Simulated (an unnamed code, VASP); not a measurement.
MoS2 in VASP and in the unnamed code

File INCAR:

```
SYSTEM = MoS2
PREC = Accurate
ENCUT = 520
EDIFF = 1E-8
ISMEAR = -1
SIGMA = 0.03
LREAL = .FALSE.
LASPH = .TRUE.
NELM = 100
ALGO = Normal
ISIF = 2
LWAVE = .FALSE.
LCHARG = .FALSE.
LEFG = .TRUE.
NBANDS = 35
```

File KPOINTS:

```
Automatic mesh
0
G
  10 10 3
  0 0 0
```

POSCAR

```
MoS2
1.0
    3.1397861865      0.0000000000      0.0000000000
   -1.5698930933      2.7191346000      0.0000000000
    0.0000000000      0.0000000000     12.2124807351
Mo S
2 4
Direct
    0.3333333333      0.6666666667      0.2500000000
    0.6666666667      0.3333333333      0.7500000000
    0.3333333333      0.6666666667      0.6275000000
    0.6666666667      0.3333333333      0.1275000000
    0.3333333333      0.6666666667      0.8725000000
    0.6666666667      0.3333333333      0.3725000000
```

Input for the unnamed code:

```yaml
crystal:
  lattice:
    - [3.1397861865, 0.0, 0.0]
    - [-1.5698930933, 2.7191346, 0.0]
    - [0.0, 0.0, 12.2124807351]
  atoms:
    - { symbol: Mo, position: [0.3333333333, 0.6666666667, 0.25] }
    - { symbol: Mo, position: [0.6666666667, 0.3333333333, 0.75] }
    - { symbol: S, position: [0.3333333333, 0.6666666667, 0.6275] }
    - { symbol: S, position: [0.6666666667, 0.3333333333, 0.1275] }
    - { symbol: S, position: [0.3333333333, 0.6666666667, 0.8725] }
    - { symbol: S, position: [0.6666666667, 0.3333333333, 0.3725] }
kpoints:
  mp_grid: { grid: [10, 10, 3] }
scf:
  occupations: { method: fermi_dirac, width: 0.03 }
hamiltonian:
  xc: lda
  pseudopotentials: { kind: all_electron, datasets: crystal }
output:
  forces: true
  stress: true
  eigenvalues: true
  efg: { contact_densities: true }
```

Change from the starting cell: volume scaled by 0.98, crystal datasets.

Alike in both runs: task electric field gradients; functional LDA; k mesh 10 × 10 × 3; occupations fermi-dirac, width 0.03 eV; no spin polarisation.

```csv
,VASP,unnamed code
version,VASP 6.6.1,unnamed code
potentials or method,"VASP PAW LDA potentials, release 64 (Mo_sv, S), cutoff 520 eV","all-electron PAW with datasets made for the crystal, scalar-relativistic"
```

VASP gave:

* pressure (GPa): 4.6
* traceless stress, the component that is largest in VASP (GPa): 4.88
* rms of the force components (eV/Å): 0.539
* size of Vzz on the site where it differs most (V/Å²): 99.2

Task: Estimate the unnamed code's values.

Result: Pressure (GPa): 4.6; traceless stress, the component that is largest in VASP (GPa): 4.93; rms of the force components (eV/Å): 0.535; size of Vzz on the site where it differs most (V/Å²): 95.8.

LDA's correlation is that of Perdew and Zunger in VASP and of Perdew and Wang (1992) in the unnamed code. Atom by atom the forces differ by 0.003 eV/Å (rms over components). The unnamed code ran all-electron here, and VASP with PAW potentials.

Time and hardware:

- unnamed code: 11 s of wall time on 2 threads of an Arm Neoverse V1, started by `dft run input.yaml --threads 2 --pin off --max-ram 8192MiB --backend cpu --events-out ev --progress --plain --runs-dir out`.

Each time is that of a single run on a host shared with other jobs, which can slow it. A run may also have computed things that aren't shown. The unnamed code was a development build. These times show the scale of the cost.
